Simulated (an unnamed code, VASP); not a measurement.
**Two plane-wave programs on Sb**

```
CELL_PARAMETERS angstrom
2.16470 1.24979 3.82741
-2.16470 1.24979 3.82741
0.00000 -2.49958 3.82741
ATOMIC_POSITIONS crystal
Sb 0.23152 0.23152 0.23152
Sb 0.76848 0.76848 0.76848
```

Alike in both runs: task single point; functional r2SCAN; k mesh 8 × 8 × 8; occupations fermi-dirac, width 0.02 eV; no spin polarisation.

```csv
,VASP,unnamed code
version,VASP 6.6.1,unnamed code
potentials or method,"VASP PAW PBE potentials, release 64 (Sb_d_GW)","plane waves, PAW"
plane-wave cutoff (eV),550,500
valence electrons in the cell,30,30
```

The unnamed code gave:

* pressure (GPa): 0.8
* traceless stress, the component that is largest in VASP (GPa): 0.09
* rms of the force components (eV/Å): 0.034

Q: Which values does VASP return?

A: Pressure (GPa): 0.8; traceless stress, the component that is largest in VASP (GPa): 0.07; rms of the force components (eV/Å): 0.042.

VASP's potentials were made for PBE, not for r2SCAN. Atom by atom the forces differ by 0.007 eV/Å (rms over components). With one functional, cell and mesh, what is left measures potentials, basis and numerics.

Neither program's run includes spin-orbit coupling.

How long it took:

- unnamed code: 7.2 s of wall time on 2 threads of an Intel Xeon at 2.7 GHz, started by `dft run input.yaml --threads 2 --pin off --max-ram 4608MiB --backend cpu --events-out ev --progress --plain --runs-dir out`.

Each time is that of a single run on a host shared with other jobs, which can slow it. A time includes anything else that the run computed. The unnamed code was a development build. These times show the scale of the cost.
